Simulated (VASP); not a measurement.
# PdSeO in VASP: settings compared

PdSeO is run at these levels: PBE, LDA; tasks: single point.

Program: VASP 6.6.1. These are calculated values, not measurements. Logs are shortened: lines on timing, memory, paths and dates and some standing lists are left out, and cuts for length are marked.

**1. The cell of the first run**

The cell holds a slab with vacuum, 3 atoms: a = 3.379 Å, b = 3.379 Å, c = 29.353 Å, α = 90.00°, β = 90.00°, γ = 120.00°.

**2. Single point, PBE**

Contents of INCAR:

```
SYSTEM = PdSeO
ALGO = Normal
DIPOL = 0.5 0.5 0.307
EDIFF = 1E-7
ENCUT = 520
GGA = PE
IDIPOL = 3
ISIF = 2
ISMEAR = -1
LASPH = .True.
LCHARG = .True.
LDIPOL = .True.
LELF = .True.
LREAL = .False.
LVACPOTAV = .True.
LVHAR = .True.
LWAVE = .False.
NBANDS = 18
NELM = 60
PREC = Accurate
SIGMA = 0.02
```

Contents of KPOINTS:

```
k-points
0
Gamma
  12 12 1
  0 0 0
```

Contents of POSCAR:

```
PdSeO
1.0
    3.3791011829      0.0000000000      0.0000000000
   -1.6895505914      2.9263874663      0.0000000000
    0.0000000000      0.0000000000     29.3526821848
Pd O Se
1 1 1
Direct
    0.0000000000      0.0000000000      0.3116441162
    0.3333333333      0.6666666667      0.3434221421
    0.6666666667      0.3333333333      0.2647815372
```

Potentials or basis: VASP PAW PBE potentials, release 64 (Pd, O, Se).

Launch:

```bash
cat potpaw_PBE.64/Pd/POTCAR potpaw_PBE.64/O/POTCAR potpaw_PBE.64/Se/POTCAR > POTCAR
mpirun -np 1 vasp_std > vasp.out
```

OUTCAR:

```text
SYSTEM = PdSeO
   EDIFF = 1E-7
   ENCUT = 520
   GGA = PE
   ISIF = 2
   ISMEAR = -1
   LASPH = .True.
   LREAL = .False.
   NELM = 60
   PREC = Accurate

 ion  position               nearest neighbor table
   1  0.000  0.000  0.312-   2 2.16   2 2.16   2 2.16   3 2.39   3 2.39   3 2.39
   2  0.333  0.667  0.343-   1 2.16   1 2.16   1 2.16
   3  0.667  0.333  0.265-   1 2.39   1 2.39   1 2.39

  LATTYP: Found a hexagonal cell.
 ALAT       =     3.3791011829
 C/A-ratio  =     8.6865354412

  Lattice vectors:

 A1 = (   3.3791011829,   0.0000000000,   0.0000000000)
 A2 = (  -1.6895505914,   2.9263874663,   0.0000000000)
 A3 = (   0.0000000000,   0.0000000000,  29.3526821848)

Analysis of symmetry for initial positions (statically):
=====================================================================
 Subroutine PRICEL returns:
 Original cell was already a primitive cell.

 Routine SETGRP: Setting up the symmetry group for a
 hexagonal supercell.

 Subroutine GETGRP returns: Found  6 space group operations
 (whereof  6 operations were pure point group operations)
 out of a pool of 24 trial point group operations.

The static configuration has the point symmetry C_3v.

Analysis of symmetry for dynamics (positions and initial velocities):
=====================================================================
 Subroutine PRICEL returns:
 Original cell was already a primitive cell.

 Routine SETGRP: Setting up the symmetry group for a
 hexagonal supercell.

 Subroutine GETGRP returns: Found  6 space group operations
 (whereof  6 operations were pure point group operations)
 out of a pool of 24 trial point group operations.

The dynamic configuration has the point symmetry C_3v.

 Subroutine INISYM returns: Found  6 space group operations
 (whereof  6 operations are pure point group operations),
 and found     1 'primitive' translations

----------------------------------------------------------------------------------------

                                     Primitive cell

  volume of cell :     290.2557

  direct lattice vectors                    reciprocal lattice vectors
     3.379101183  0.000000000  0.000000000     0.295936684  0.170859124  0.000000000
    -1.689550591  2.926387466  0.000000000     0.000000000  0.341718249  0.000000000
     0.000000000  0.000000000 29.352682185     0.000000000  0.000000000  0.034068437

  length of vectors
     3.379101183  3.379101183 29.352682185     0.341718249  0.341718249  0.034068437

  position of ions in fractional coordinates (direct lattice)
     0.000000000  0.000000000  0.311644116
     0.333333333  0.666666667  0.343422142
     0.666666667  0.333333333  0.264781537

  ion indices of the primitive-cell ions
   primitive index   ion index
                 1           1
                 2           2
                 3           3

----------------------------------------------------------------------------------------

 KPOINTS: k-points

Automatic generation of k-mesh.
 Grid dimensions read from file:
 generate k-points for:   12   12    1

 Generating k-lattice:

  Cartesian coordinates                     Fractional coordinates (reciprocal lattice)
     0.024661390  0.014238260  0.000000000     0.083333333 -0.000000000  0.000000000
     0.000000000  0.028476521  0.000000000     0.000000000  0.083333333  0.000000000
     0.000000000  0.000000000  0.034068437     0.000000000  0.000000000  1.000000000

  Length of vectors
     0.028476521  0.028476521  0.034068437

  Shift w.r.t. Gamma in fractional coordinates (k-lattice)
     0.000000000  0.000000000  0.000000000

 Subroutine IBZKPT returns following result:
 ===========================================

 Found     19 irreducible k-points:

 Following reciprocal coordinates:
            Coordinates               Weight
  0.000000  0.000000  0.000000      1.000000
  0.083333  0.000000  0.000000      6.000000
  0.166667  0.000000  0.000000      6.000000
  0.250000  0.000000  0.000000      6.000000
  0.333333 -0.000000  0.000000      6.000000
  0.416667  0.000000  0.000000      6.000000
[... 11 lines left out ...]
  0.333333  0.250000  0.000000     12.000000
  0.333333  0.333333  0.000000      2.000000
   k-points           NKPTS =     19   k-points in BZ     NKDIM =     19   number of bands    NBANDS=     18
   number of dos      NEDOS =    301   number of ions     NIONS =      3
   total plane-waves  NPLWV = 175616
   dimension x,y,z NGX =    28 NGY =   28 NGZ =  224
   dimension x,y,z NGXF=    56 NGYF=   56 NGZF=  448
   ions per type =               1   1   1
   NGX,Y,Z   is equivalent  to a cutoff of  13.78, 13.78, 12.69 a.u.
   NGXF,Y,Z  is equivalent  to a cutoff of  27.55, 27.55, 25.37 a.u.
 SYSTEM =  PdSeO
   PREC   = accura    normal or accurate (medium, high low for compatibility)
   ISTART =      0    job   : 0-new  1-cont  2-samecut
   ICHARG =      2    charge: 1-file 2-atom 10-const
   ISPIN  =      1    spin polarized calculation?
   LNONCOLLINEAR =      F non collinear calculations
   LSORBIT =      F    spin-orbit coupling
   LASPH  =      T    aspherical Exc in radial PAW
   ENCUT  =  520.0 eV  38.22 Ry    6.18 a.u.   6.28  6.28 54.58*2*pi/ulx,y,z
   NELM   =     60;   NELMIN=  2; NELMDL= -5     # of ELM steps
   EDIFF  = 0.1E-06   stopping-criterion for ELM
   LREAL  =      F    real-space projection
   EDIFFG = 0.1E-05   stopping-criterion for IOM
   NSW    =      0    number of steps for IOM
   IBRION =     -1    ionic relax: 0-MD 1-quasi-New 2-CG
   NFREE  =      0    steps in history (QN), initial steepest desc. (CG)
   ISIF   =      2    stress and relaxation
   ISYM   =      2    0-nonsym 1-usesym 2-fastsym
   POTIM  = 0.5000    time-step for ionic-motion
   TEBEG  =    0.0;   TEEND  =   0.0 temperature during run
   PSTRESS=    0.0 pullay stress
   NELECT =      22.0000    total number of electrons
   NUPDOWN=      -1.0000    fix difference up-down
   EMIN   =  10.00;   EMAX   =-10.00  energy-range for DOS
   EFERMI =   0.00;   METHOD = LEGACY
   ISMEAR =    -1;   SIGMA  =   0.02  broadening in eV -4-tet -1-fermi 0-gaus
   EFERMI_NEDOS =   21; number of points for ismear=-14 and -15
   IALGO  =     38    algorithm
   IMIX   =      4    mixing-type and parameters
     AMIX     =   0.40;   BMIX     =  1.00
     AMIX_MAG =   1.60;   BMIX_MAG =  1.00
  volume/ion in A,a.u.               =      96.75       652.91
  Fermi-wavevector in a.u.,A,eV,Ry     =   0.692823  1.309245  6.530842  0.480003
  Thomas-Fermi vector in A             =   1.774863
   LORBIT       =      0    0 simple, 1 ext, 2 COOP (PROOUT), +10 PAW based schemes
   GGA     = PE    functional components
   LHFCALC =     F    Hartree Fock is set to
   AEXX    =    0.0000 exact exchange contribution
   IVDW    =     0    specifies the selected vdW correction
   LEPSILON=     F    determine dielectric tensor
   LRPA    =     F    only Hartree local field effects (RPA)
 non-spin polarized calculation
  energy-cutoff  :      520.00
  volume of cell :      290.26
 maximum number of plane-waves:      7844
 NGX is ok and might be reduce to    28
   NGX = 13   NGY = 13   NGZ =109

 number of electron      22.0000001 magnetization

 dipolmoment           0.000000      0.000000      0.149407 electrons x Angstroem

 Free energy of the ion-electron system (eV)
  ---------------------------------------------------
  ext. energy  EPLUGINS =         0.00000000
  ---------------------------------------------------
  free energy    TOTEN  =       -14.03111595 eV

  energy without entropy =      -14.03111360  energy(sigma->0) =      -14.03111478

 E-fermi :  -4.3387     XC(G=0):  -2.1480

 val. band max:       -4.5547046130   @ k =   0.1667   0.0833   0.0000
 cond. band min:      -4.1678833470   @ k =   0.3333   0.3333   0.0000
 fundamental gap:      0.3868212659
 Fermi energy:        -4.3386916950

 k-point     1 :       0.0000    0.0000    0.0000
  band No.  band energies     occupation
      1     -21.5031      2.00000
      2     -18.4770      2.00000
      3      -9.8968      2.00000
      4      -9.8968      2.00000
      5      -9.7373      2.00000
      6      -7.4978      2.00000
[... 10 lines left out ...]
     17       1.9187      0.00000
     18       2.7996      0.00000

 k-point     2 :       0.0833    0.0000    0.0000
  band No.  band energies     occupation
      1     -21.4738      2.00000
      2     -18.4371      2.00000
      3     -10.0340      2.00000
      4      -9.8436      2.00000
      5      -9.5140      2.00000
      6      -7.6101      2.00000
[... 10 lines left out ...]
     17       2.0617      0.00000
     18       2.9327      0.00000

 k-point     3 :       0.1667    0.0000    0.0000
  band No.  band energies     occupation
      1     -21.3968      2.00000
      2     -18.3159      2.00000
      3     -10.1106      2.00000
      4      -9.7013      2.00000
      5      -9.2011      2.00000
      6      -7.9640      2.00000
[... 10 lines left out ...]
     17       2.4569      0.00000
     18       3.2704      0.00000

 k-point     4 :       0.2500    0.0000    0.0000
  band No.  band energies     occupation
      1     -21.3002      2.00000
      2     -18.1158      2.00000
      3     -10.0655      2.00000
      4      -9.5273      2.00000
      5      -9.1140      2.00000
      6      -8.3081      2.00000
[... 270 lines left out ...]
      4      -9.1712      2.00000
      5      -9.0044      2.00000
      6      -8.7150      2.00000
[... 10 lines left out ...]
     17       4.6993      0.00000
     18       4.8820      0.00000

 k-point    18 :       0.3333    0.2500    0.0000
  band No.  band energies     occupation
      1     -21.1186      2.00000
      2     -17.4261      2.00000
      3     -10.3302      2.00000
      4      -9.2902      2.00000
      5      -8.8603      2.00000
      6      -8.5387      2.00000
[... 10 lines left out ...]
     17       5.2307      0.00000
     18       5.6838      0.00000

 k-point    19 :       0.3333    0.3333    0.0000
  band No.  band energies     occupation
      1     -21.1107      2.00000
      2     -17.3769      2.00000
      3     -10.2665      2.00000
      4      -9.3086      2.00000
      5      -8.9409      2.00000
      6      -8.4387      2.00000
[... 10 lines left out ...]
     17       5.8298      0.00000
     18       6.2631      0.00000

------------------------ aborting loop because EDIFF is reached ----------------------------------------

  FORCE on cell =-STRESS in cart. coord.  units (eV):
  Direction    XX          YY          ZZ          XY          YZ          ZX
  --------------------------------------------------------------------------------------
  -------------------------------------------------------------------------------------
  Total        1.2063464      1.2063464      0.6225151      0.0000000     -0.0000000     -0.0000000
  in kB        6.6588892      6.6588892      3.4362097      0.0000000     -0.0000000     -0.0000000
  external PRESSURE =       5.5846627 kB  Pullay stress =       0.0000000 kB

 VOLUME and BASIS-vectors are now :
 -----------------------------------------------------------------------------
  energy-cutoff  :      520.00
  volume of cell :      290.26
      direct lattice vectors                 reciprocal lattice vectors
     3.379101183  0.000000000  0.000000000     0.295936684  0.170859124  0.000000000
    -1.689550591  2.926387466  0.000000000     0.000000000  0.341718249  0.000000000
     0.000000000  0.000000000 29.352682185     0.000000000  0.000000000  0.034068437

 POSITION                                       TOTAL-FORCE (eV/Angst)
 -----------------------------------------------------------------------------------
      0.00000      0.00000      9.14759        -0.000000      0.000000      0.058617
     -0.00000      1.95092     10.08036         0.000000     -0.000000      0.244684
      1.68955      0.97546      7.77205         0.000000      0.000000     -0.303302
 -----------------------------------------------------------------------------------
    total drift:                               -0.000000      0.000000      0.000134

  FREE ENERGIE OF THE ION-ELECTRON SYSTEM (eV)
  ---------------------------------------------------
  free  energy   TOTEN  =       -14.0311159519 eV

  energy  without entropy=      -14.0311136003  energy(sigma->0) =      -14.03111478

 vacuum level on the upper side and lower side of the slab         3.202         0.468
```

It took 1.7 min on 1 thread of AMD EPYC 9R45 (Zen 5), shared host; peak memory 0.45 GiB.

Results:

- Free energy: -14.0311 eV
- Largest force: 0.303 eV/Å
- Band gap on the k mesh: 0.39 eV (least direct gap 1.01 eV)

Forces on the atoms (eV/Å):
```
Pd   0.000  0.000  0.059
O    0.000  0.000  0.245
Se   0.000  0.000 -0.303
```

**3. Single point, LDA**

Contents of INCAR:

```
SYSTEM = PdSeO
  ALGO = Normal
  DIPOL = 0.5 0.5 0.307
  EDIFF = 1E-7
  ENCUT = 520
  GGA = CA
  IDIPOL = 3
  ISIF = 2
  ISMEAR = 0
  LASPH = .True.
  LCHARG = .True.
  LDIPOL = .True.
  LELF = .True.
  LREAL = .False.
  LVACPOTAV = .True.
  LVHAR = .True.
  LWAVE = .False.
  NBANDS = 18
  NELM = 80
  PREC = Accurate
  SIGMA = 0.01
```

KPOINTS is that of step 2.

POSCAR is that of step 2.

Potentials or basis: VASP PAW LDA potentials, release 64 (Pd, O, Se).

Launch:

```bash
cat potpaw_LDA.64/Pd/POTCAR potpaw_LDA.64/O/POTCAR potpaw_LDA.64/Se/POTCAR > POTCAR
mpirun -np 1 vasp_std > vasp.out
```

It took 88 s on 1 thread of AMD EPYC 9R45 (Zen 5), shared host; peak memory 0.36 GiB.

It converged, with:

```yaml
Free_energy: -16.5746 eV
Largest_force: 0.525 eV/Å
Band_gap_on_the_k_mesh: 0.34 eV (least direct gap 0.95 eV)
```

Forces in eV/Å, atoms in the order of the input:
```
Pd   0.000  0.000 -0.088
O    0.000  0.000 -0.437
Se   0.000  0.000  0.525
```

Levels at points of the mesh, in eV from the valence-band top:
```csv
k point,band 8,band 9,band 10,band 11,band 12,band 13,band 14,band 15
"(0.00, 0.00, 0.00)",-1.86,-0.41,-0.41,-0.35,2.67,2.67,4.44,5.50
"(0.50, 0.00, 0.00)",-2.58,-1.81,-1.76,-0.89,1.63,2.20,5.97,6.83
```

**4. Single point, PBE**

This run uses another cell than the first one.

Contents of INCAR:

```
ALGO = Normal
DIPOL = 0.5 0.5 0.307
EDIFF = 1E-6
ENCUT = 520
GGA = PE
IDIPOL = 3
ISIF = 2
ISMEAR = -1
LASPH = True
LCHARG = False
LDIPOL = True
LREAL = False
LWAVE = False
NBANDS = 18
NELM = 60
PREC = Accurate
SIGMA = 0.02
```

Contents of KPOINTS:

```
k-points
0
Gamma
  12 12 1
```

Contents of POSCAR:

```
PdSeO
1.0
    3.4227213748      0.0000000000      0.0000000000
   -1.7113606874      2.9641636606      0.0000000000
    0.0000000000      0.0000000000     29.3526821848
Pd O Se
1 1 1
Direct
    0.0000000000      0.0000000000      0.3115159034
    0.3333333333      0.6666666667      0.3433865253
    0.6666666667      0.3333333333      0.2649453668
```

Potentials or basis: VASP PAW PBE potentials, release 64 (Pd, O, Se).

Launch:

```bash
cat potpaw_PBE.64/Pd/POTCAR potpaw_PBE.64/O/POTCAR potpaw_PBE.64/Se/POTCAR > POTCAR
mpirun -np 1 vasp_std > vasp.out
```

It took 86 s on 1 thread of AMD EPYC 9R45 (Zen 5), shared host; peak memory 0.46 GiB.

It converged, with:

| Property | Result |
| --- | --- |
| Free energy | -14.0465 eV |
| Largest force | 0.023 eV/Å |
| Band gap on the k mesh | 0.42 eV (least direct gap 0.98 eV) |

Forces in eV/Å, atoms in the order of the input:
```
Pd   0.000  0.000  0.023
O    0.000  0.000 -0.008
Se   0.000  0.000 -0.015
```

Levels at points of the mesh, in eV from the valence-band top:
| k point | band 7 | band 8 | band 9 | band 10 | band 11 | band 12 | band 13 | band 14 | band 15 | band 16 |
| --- | --- | --- | --- | --- | --- | --- | --- | --- | --- | --- |
| (0.00, 0.00, 0.00) | -2.85 | -1.71 | -0.39 | -0.39 | -0.33 | 2.59 | 2.59 | 4.38 | 5.29 | 5.87 |
| (0.50, 0.00, 0.00) | -2.65 | -2.51 | -1.79 | -1.71 | -0.82 | 1.57 | 2.15 | 6.09 | 6.95 | 8.65 |

**5. Overview**

| level | potentials or basis | cell | smearing | gap on the mesh (eV) | largest force (eV/Å) |
| --- | --- | --- | --- | --- | --- |
| PBE | VASP PAW PBE potentials, release 64 (Pd, O, Se) | a = 3.379, b = 3.379, c = 29.353 Å, angles 90.0, 90.0, 120.0°, 3 atoms, atomic positions A | fermi-dirac 0.02 eV | 0.39 | 0.30 |
| LDA | VASP PAW LDA potentials, release 64 (Pd, O, Se) | a = 3.379, b = 3.379, c = 29.353 Å, angles 90.0, 90.0, 120.0°, 3 atoms, atomic positions A | gaussian 0.01 eV | 0.34 | 0.53 |
| PBE | VASP PAW PBE potentials, release 64 (Pd, O, Se) | a = 3.423, b = 3.423, c = 29.353 Å, angles 90.0, 90.0, 120.0°, 3 atoms, atomic positions B | fermi-dirac 0.02 eV | 0.42 | 0.02 |

Alike in all rows: task single point; no spin polarisation; k mesh 12 × 12 × 1; cutoff (eV) 520.

Absolute energies hang on the potentials; compare differences alone.
